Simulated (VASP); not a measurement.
Crystal: Dy2Be3O.

```
CELL_PARAMETERS angstrom
4.99958 0.00000 0.00000
-2.49979 4.32977 0.00000
0.00000 0.00000 4.27103
ATOMIC_POSITIONS crystal
Dy 0.33333 0.66667 0.00000
Dy 0.66667 0.33333 0.00000
Be 0.48528 0.00000 0.50000
Be 0.00000 0.48528 0.50000
Be 0.51472 0.51472 0.50000
O 0.00000 0.00000 0.00000
```

The cell was generated, and may not be a known phase.

```yaml
Program: VASP 6.6.1
Task: relaxation of cell and atoms
Functional: PBE
Potentials_or_basis: VASP PAW PBE potentials, release 64 (Dy_3, Be, O), 4f in core
Cutoff: 600 eV
k_mesh: 6 × 6 × 4
Occupations: gaussian, width 0.1 eV
Spin: no spin polarisation
```

At the start: pressure 8.6 GPa; volume 15.41 Å³/atom.

Question: Where does the relaxation end?

Answer: Over 8 steps the energy falls by 430.4 meV/atom and the volume is 15.52 Å³/atom (+0.7 %); space group P-62m (No. 189, to 0.1 Å) before and after.

Step by step:
```
step  energy change (eV)  largest force (eV/Å)  pressure (GPa)  volume (Å³)
   1              0.0000                0.0932            8.62        92.46
   2             -2.1574                0.0281           -4.03       102.78
   3             -2.2378                0.0405           -6.88       106.31
   4             -2.2469                0.0392           -6.17       105.27
   5             -2.5603                0.0025           -2.21        96.26
   6             -2.5717                0.0137           -1.09        94.56
   7             -2.5717                0.0152           -0.94        94.35
   8             -2.5826                0.0153            0.03        93.13
```

Final structure:
```
Dy Be O
1.0
     4.55349    0.00000    0.00000
    -2.27675    3.94344    0.00000
     0.00000    0.00000    5.18627
Dy Be O
2 3 1
Direct
  0.33333 0.66667 0.00000
  0.66667 0.33333 0.00000
  0.48431 0.00000 0.50000
  0.00000 0.48431 0.50000
  0.51569 0.51569 0.50000
  0.00000 0.00000 0.00000
```

Caveat: the k points lie up to 0.30 Å⁻¹ apart in the final cell, too coarse for converged energies and pressures of a metal; a cell axis changed by over 15 % at a fixed basis, so the end point is rough; the run has no spin polarisation.

Time and hardware: the PBE cell relaxation behind this (6 atoms in its input) took 4.8 min of wall time on one MPI rank of Intel Xeon Platinum 8559C (Emerald Rapids). Command: `mpirun -np 1 vasp_std > vasp.out`. The host was shared with other jobs.
